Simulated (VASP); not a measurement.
A run of VASP 6.6.1 is set up as follows.

The input INCAR:

```
SYSTEM = YH2Rh3
ALGO     = Normal         ! electronic algorithm
EDIFF    = 1E-6           ! SCF threshold, eV
ENCUT    = 500            ! plane-wave cutoff, eV
GGA      = PE             ! functional
GGA_COMPAT= .False.      
ISIF     = 2              ! what is computed and relaxed
ISMEAR   = -1             ! smearing method
LASPH    = .True.         ! aspherical terms in the spheres
LCHARG   = .False.        ! write CHGCAR
LREAL    = .False.        ! projectors in reciprocal space
LWAVE    = .False.        ! write WAVECAR
NBANDS   = 38             ! bands
NELM     = 120            ! most SCF steps
PREC     = Accurate       ! precision mode
SIGMA    = 0.0309         ! smearing width, eV
```

KPOINTS

```
k-points
0
Gamma
  4 4 6
  0 0 0
```

File POSCAR:

```
YH2Rh3
1.0
    2.7173440000      4.7013260000      0.0000000000
    2.7173440000     -4.7013260000      0.0000000000
    0.0205600000      0.0000000000     -3.1004640000
H Y Rh
2 1 3
Direct
    0.3320000000      0.6680000000      0.0000000000
    0.6680000000      0.3320000000      0.0000000000
    0.0000000000      0.0000000000      0.0000000000
    0.5000000000      0.0000000000      0.5000000000
    0.0000000000      0.5000000000      0.5000000000
    0.5000000000      0.5000000000      0.5000000000
```

Potentials or basis: VASP PAW PBE potentials, release 64 (H, Y_sv, Rh_pv).

Command:

```bash
$ cat potpaw_PBE.64/H/POTCAR potpaw_PBE.64/Y_sv/POTCAR potpaw_PBE.64/Rh_pv/POTCAR > POTCAR
$ mpirun -np 1 vasp_std > vasp.out
```

Predict the largest force.

0.013 eV/Å.

What does it give for the pressure?

-10.4 GPa.

Stress tensor (GPa, compression positive):
```
-10.36   0.00  -0.10
  0.00 -10.36   0.00
 -0.10   0.00 -10.52
```

Caveat: the cell stands under tension.

The PBE single point behind this (6 atoms in its input) took 1.8 min on one MPI rank of Intel Xeon 8481C. The host was shared with other jobs.
